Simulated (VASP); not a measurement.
# Bi (P2/m) in VASP: single point with PBE

Aim: the single point of Bi with PBE.

All numbers are computed with VASP 6.6.1; they aren't measurements. Logs are shortened: lines on timing, memory, paths and dates and some standing lists are left out, and cuts for length are marked.

### Step 1. The cell of the first run

The structure is monoclinic, space group P2/m (No. 10). The conventional cell has a = 3.433 Å, b = 3.380 Å, c = 6.709 Å, α = 90.00°, β = 91.42°, γ = 90.00°. Bi (site symmetry m) has 6 Bi at 3.17 to 3.56 Å within 4.2 Å.

### Step 2. Single point, PBE (strained)

Contents of INCAR:

```
SYSTEM = Bi
ALGO = Normal
EDIFF = 1E-6
ENCUT = 500
GGA = PE
GGA_COMPAT = .FALSE.
ISIF = 2
ISMEAR = 0
LASPH = .TRUE.
LCHARG = .FALSE.
LREAL = .FALSE.
LWAVE = .FALSE.
NBANDS = 22
NELM = 120
PREC = Accurate
SIGMA = 0.1
```

Contents of KPOINTS:

```
k-points
0
G
  14 14 8
  0 0 0
```

Contents of POSCAR:

```
Bi
1.0
    3.4325169019      0.0000000000     -0.0204017703
    0.0000000000      3.3795682755      0.0000000000
   -0.1258746487      0.0000000000      6.7078862665
Bi
2
Direct
    0.4560540238      0.0000000000      0.2349073685
    0.5439459762      0.0000000000      0.7650926315
```

Potentials or basis: VASP PAW PBE potentials, release 64 (Bi_d).

Run with:

```console
$ cat potpaw_PBE.64/Bi_d/POTCAR > POTCAR
$ mpirun -np 1 vasp_std > vasp.out
```

OUTCAR:

```text
SYSTEM = Bi
   EDIFF = 1E-6
   ENCUT = 500
   GGA = PE
   ISIF = 2
   ISMEAR = 0
   LASPH = .TRUE.
   LREAL = .FALSE.
   NELM = 120
   PREC = Accurate

 ion  position               nearest neighbor table
   1  0.456  0.000  0.235-   2 3.17   2 3.56
   2  0.544  0.000  0.765-   1 3.17   1 3.56

  LATTYP: Found a simple monoclinic cell.
 ALAT       =     3.4325775321
 B/A-ratio  =     0.9845570111
 C/A-ratio  =     1.9545275029
 COS(beta)  =    -0.0247040643

  Lattice vectors:

 A1 = (   3.4325169019,   0.0000000000,  -0.0204017703)
 A2 = (   0.0000000000,   3.3795682755,   0.0000000000)
 A3 = (  -0.1258746487,   0.0000000000,   6.7078862665)

Analysis of symmetry for initial positions (statically):
=====================================================================
 Subroutine PRICEL returns:
 Original cell was already a primitive cell.

 Routine SETGRP: Setting up the symmetry group for a
 simple monoclinic supercell.

 Subroutine GETGRP returns: Found  4 space group operations
 (whereof  4 operations were pure point group operations)
 out of a pool of  4 trial point group operations.

The static configuration has the point symmetry C_2h.

Analysis of symmetry for dynamics (positions and initial velocities):
=====================================================================
 Subroutine PRICEL returns:
 Original cell was already a primitive cell.

 Routine SETGRP: Setting up the symmetry group for a
 simple monoclinic supercell.

 Subroutine GETGRP returns: Found  4 space group operations
 (whereof  4 operations were pure point group operations)
 out of a pool of  4 trial point group operations.

The dynamic configuration has the point symmetry C_2h.

 Subroutine INISYM returns: Found  4 space group operations
 (whereof  4 operations are pure point group operations),
 and found     1 'primitive' translations

----------------------------------------------------------------------------------------

                                     Primitive cell

  volume of cell :      77.8057

  direct lattice vectors                    reciprocal lattice vectors
     3.432516902  0.000000000 -0.020401770     0.291363910  0.000000000  0.005467494
     0.000000000  3.379568276  0.000000000     0.000000000  0.295895783  0.000000000
    -0.125874649  0.000000000  6.707886267     0.000886172  0.000000000  0.149094887

  length of vectors
     3.432577532  3.379568276  6.709067192     0.291415205  0.295895783  0.149097521

  position of ions in fractional coordinates (direct lattice)
     0.456054024  0.000000000  0.234907368
     0.543945976  0.000000000  0.765092631

  ion indices of the primitive-cell ions
   primitive index   ion index
                 1           1
                 2           2

----------------------------------------------------------------------------------------

 KPOINTS: k-points

Automatic generation of k-mesh.
 Grid dimensions read from file:
 generate k-points for:   14   14    8

 Generating k-lattice:

  Cartesian coordinates                     Fractional coordinates (reciprocal lattice)
     0.020811708  0.000000000  0.000390535     0.071428571  0.000000000 -0.000000000
     0.000000000  0.021135413  0.000000000     0.000000000  0.071428571  0.000000000
     0.000110771  0.000000000  0.018636861     0.000000000  0.000000000  0.125000000

  Length of vectors
     0.020815372  0.021135413  0.018637190

  Shift w.r.t. Gamma in fractional coordinates (k-lattice)
     0.000000000  0.000000000  0.000000000

 Subroutine IBZKPT returns following result:
 ===========================================

 Found    464 irreducible k-points:

 Following reciprocal coordinates:
            Coordinates               Weight
  0.000000  0.000000  0.000000      1.000000
  0.071429  0.000000  0.000000      2.000000
  0.142857  0.000000  0.000000      2.000000
  0.214286  0.000000  0.000000      2.000000
  0.285714  0.000000  0.000000      2.000000
  0.357143  0.000000 -0.000000      2.000000
[... 16 lines left out ...]
  0.428571  0.142857  0.000000      4.000000
  0.500000  0.142857  0.000000      2.000000
 [... further k-points ...]
   k-points           NKPTS =    464   k-points in BZ     NKDIM =    464   number of bands    NBANDS=     22
   number of dos      NEDOS =    301   number of ions     NIONS =      2
   total plane-waves  NPLWV =  39200
   dimension x,y,z NGX =    28 NGY =   28 NGZ =   50
   dimension x,y,z NGXF=    56 NGYF=   56 NGZF=  100
   ions per type =               2
   NGX,Y,Z   is equivalent  to a cutoff of  13.56, 13.77, 12.39 a.u.
   NGXF,Y,Z  is equivalent  to a cutoff of  27.12, 27.55, 24.78 a.u.
 SYSTEM =  Bi
   PREC   = accura    normal or accurate (medium, high low for compatibility)
   ISTART =      0    job   : 0-new  1-cont  2-samecut
   ICHARG =      2    charge: 1-file 2-atom 10-const
   ISPIN  =      1    spin polarized calculation?
   LNONCOLLINEAR =      F non collinear calculations
   LSORBIT =      F    spin-orbit coupling
   LASPH  =      T    aspherical Exc in radial PAW
   ENCUT  =  500.0 eV  36.75 Ry    6.06 a.u.   6.26  6.16 12.23*2*pi/ulx,y,z
   NELM   =    120;   NELMIN=  2; NELMDL= -5     # of ELM steps
   EDIFF  = 0.1E-05   stopping-criterion for ELM
   LREAL  =      F    real-space projection
   EDIFFG = 0.1E-04   stopping-criterion for IOM
   NSW    =      0    number of steps for IOM
   IBRION =     -1    ionic relax: 0-MD 1-quasi-New 2-CG
   NFREE  =      0    steps in history (QN), initial steepest desc. (CG)
   ISIF   =      2    stress and relaxation
   ISYM   =      2    0-nonsym 1-usesym 2-fastsym
   POTIM  = 0.5000    time-step for ionic-motion
   TEBEG  =    0.0;   TEEND  =   0.0 temperature during run
   PSTRESS=    0.0 pullay stress
   NELECT =      30.0000    total number of electrons
   NUPDOWN=      -1.0000    fix difference up-down
   EMIN   =  10.00;   EMAX   =-10.00  energy-range for DOS
   EFERMI =   0.00;   METHOD = LEGACY
   ISMEAR =     0;   SIGMA  =   0.10  broadening in eV -4-tet -1-fermi 0-gaus
   EFERMI_NEDOS =   21; number of points for ismear=-14 and -15
   IALGO  =     38    algorithm
   IMIX   =      4    mixing-type and parameters
     AMIX     =   0.40;   BMIX     =  1.00
     AMIX_MAG =   1.60;   BMIX_MAG =  1.00
  volume/ion in A,a.u.               =      38.90       262.53
  Fermi-wavevector in a.u.,A,eV,Ry     =   1.191548  2.251699 19.317369  1.419787
  Thomas-Fermi vector in A             =   2.327607
   LORBIT       =      0    0 simple, 1 ext, 2 COOP (PROOUT), +10 PAW based schemes
   GGA     = PE    functional components
   LHFCALC =     F    Hartree Fock is set to
   AEXX    =    0.0000 exact exchange contribution
   IVDW    =     0    specifies the selected vdW correction
   LEPSILON=     F    determine dielectric tensor
   LRPA    =     F    only Hartree local field effects (RPA)
 non-spin polarized calculation
 Gauss-broadening in eV      SIGMA  =   0.10
  energy-cutoff  :      500.00
  volume of cell :       77.81
 maximum number of plane-waves:      2004
 NGX is ok and might be reduce to    28

 number of electron      29.9999994 magnetization

 Free energy of the ion-electron system (eV)
  ---------------------------------------------------
  ext. energy  EPLUGINS =         0.00000000
  ---------------------------------------------------
  free energy    TOTEN  =        -7.59449513 eV

  energy without entropy =       -7.58894492  energy(sigma->0) =       -7.59172002

 E-fermi :   5.1936     XC(G=0):  -9.1085

 val. band max:        5.1932837042   @ k =   0.2857   0.2857   0.2500
 cond. band min:       5.1972911645   @ k =   0.1429   0.0000   0.3750
 fundamental gap:      0.0040074603
 Fermi energy:         5.1936017481

 k-point     1 :       0.0000    0.0000    0.0000
  band No.  band energies     occupation
      1     -17.5913      2.00000
      2     -17.5603      2.00000
      3     -17.5527      2.00000
      4     -17.4248      2.00000
      5     -17.4186      2.00000
      6     -17.3635      2.00000
[... 14 lines left out ...]
     21      12.8403      0.00000
     22      13.9497      0.00000

 k-point     2 :       0.0714    0.0000    0.0000
  band No.  band energies     occupation
      1     -17.5906      2.00000
      2     -17.5528      2.00000
      3     -17.5469      2.00000
      4     -17.4274      2.00000
      5     -17.4184      2.00000
      6     -17.3632      2.00000
[... 14 lines left out ...]
     21      13.1793      0.00000
     22      13.8832      0.00000

 k-point     3 :       0.1429    0.0000    0.0000
  band No.  band energies     occupation
      1     -17.5890      2.00000
      2     -17.5316      2.00000
      3     -17.5311      2.00000
      4     -17.4351      2.00000
      5     -17.4177      2.00000
      6     -17.3696      2.00000
[... 14 lines left out ...]
     21      13.0578      0.00000
     22      14.5652      0.00000

 k-point     4 :       0.2143    0.0000    0.0000
  band No.  band energies     occupation
      1     -17.5872      2.00000
      2     -17.5122      2.00000
      3     -17.4995      2.00000
      4     -17.4465      2.00000
      5     -17.4167      2.00000
      6     -17.3789      2.00000
[... 14 lines left out ...]
     21      13.2585      0.00000
     22      15.1245      0.00000

 k-point     5 :       0.2857    0.0000    0.0000
  band No.  band energies     occupation
      1     -17.5855      2.00000
      2     -17.4946      2.00000
      3     -17.4648      2.00000
      4     -17.4589      2.00000
      5     -17.4157      2.00000
      6     -17.3894      2.00000
[... 417 lines left out ...]
 k-point    22 :       0.3571    0.1429   -0.0000
  band No.  band energies     occupation
      1     -17.5617      2.00000
      2     -17.4705      2.00000
      3     -17.4432      2.00000
      4     -17.4279      2.00000
      5     -17.4192      2.00000
      6     -17.4114      2.00000
[... 14 lines left out ...]
     21      13.9361      0.00000
     22      14.1844      0.00000

 k-point    23 :       0.4286    0.1429    0.0000
  band No.  band energies     occupation
      1     -17.5603      2.00000
      2     -17.4786      2.00000
      3     -17.4350      2.00000
      4     -17.4273      2.00000
      5     -17.4183      2.00000
      6     -17.4105      2.00000
[... 14 lines left out ...]
     21      14.3521      0.00000
     22      14.5611      0.00000

 k-point    24 :       0.5000    0.1429    0.0000
  band No.  band energies     occupation
      1     -17.5599      2.00000
      2     -17.4816      2.00000
      3     -17.4324      2.00000
      4     -17.4271      2.00000
      5     -17.4207      2.00000
      6     -17.4127      2.00000
[... 14 lines left out ...]
     21      14.5973      0.00000
     22      14.7096      0.00000

 [... further k-points ...]

------------------------ aborting loop because EDIFF is reached ----------------------------------------

  FORCE on cell =-STRESS in cart. coord.  units (eV):
  Direction    XX          YY          ZZ          XY          YZ          ZX
  --------------------------------------------------------------------------------------
  -------------------------------------------------------------------------------------
  Total       -2.1329484     -1.5597016     -1.0351629      0.0000000      0.0000000      0.1560934
  in kB      -43.9217632    -32.1174417    -21.3161179      0.0000000      0.0000000      3.2142825
  external PRESSURE =     -32.4517743 kB  Pullay stress =       0.0000000 kB

 VOLUME and BASIS-vectors are now :
 -----------------------------------------------------------------------------
  energy-cutoff  :      500.00
  volume of cell :       77.81
      direct lattice vectors                 reciprocal lattice vectors
     3.432516902  0.000000000 -0.020401770     0.291363910  0.000000000  0.005467494
     0.000000000  3.379568276  0.000000000     0.000000000  0.295895783  0.000000000
    -0.125874649  0.000000000  6.707886267     0.000886172  0.000000000  0.149094887

 POSITION                                       TOTAL-FORCE (eV/Angst)
 -----------------------------------------------------------------------------------
      1.53584      0.00000      1.56643         0.017498      0.000000      0.015294
      1.77080      0.00000      5.12106        -0.017498      0.000000     -0.015294
 -----------------------------------------------------------------------------------
    total drift:                                0.000000      0.000000      0.000000

  FREE ENERGIE OF THE ION-ELECTRON SYSTEM (eV)
  ---------------------------------------------------
  free  energy   TOTEN  =        -7.5944951300 eV

  energy  without entropy=       -7.5889449151  energy(sigma->0) =       -7.59172002
```

Run time: 7.6 min. Hardware: 1 thread of Oxide Virtual Turin-like, shared host; peak memory 0.6 GiB.

Results:

- Free energy: -7.5945 eV
- Pressure: -3.2 GPa
- Largest force: 0.023 eV/Å
- Band gap on the k mesh: zero (bands 15 and 16 overlap by 4.82 eV)

Forces in eV/Å, atoms in the order of the input:
```
Bi   0.017  0.000  0.015
Bi  -0.017  0.000 -0.015
```

Levels at points of the mesh, in eV from the Fermi level:
```tsv
k point	band 11	band 12	band 13	band 14	band 15	band 16	band 17	band 18	band 19	band 20
(0.00, 0.00, 0.00)	-12.39	-10.73	-4.21	2.61	2.89	3.17	3.96	4.56	5.76	7.50
(0.50, 0.00, 0.00)	-10.99	-9.41	-4.17	-2.79	-2.38	2.68	4.33	4.99	5.94	9.00
(0.00, 0.50, 0.00)	-10.88	-9.24	-4.25	-2.61	-2.53	3.11	4.14	4.73	5.53	8.98
(0.50, 0.50, 0.00)	-9.52	-7.93	-2.72	-2.55	-1.29	-1.18	-0.86	3.05	4.81	5.26
(0.00, 0.00, 0.50)	-11.99	-11.42	-1.80	-1.01	3.09	3.36	3.39	3.87	6.71	7.09
(0.50, 0.00, 0.50)	-10.61	-10.06	-3.73	-3.33	-0.23	0.62	4.80	5.29	5.49	5.61
(0.00, 0.50, 0.50)	-10.50	-9.91	-3.75	-3.31	-0.22	0.75	4.63	4.96	5.56	5.61
(0.50, 0.50, 0.50)	-9.14	-8.57	-2.26	-2.13	-1.85	-1.72	1.28	2.28	3.57	3.90
```

Caveat: the cell differs from its parent crystal (strained); the cell stands under tension; spin-orbit coupling is left out, which moves the levels of the heavy elements.
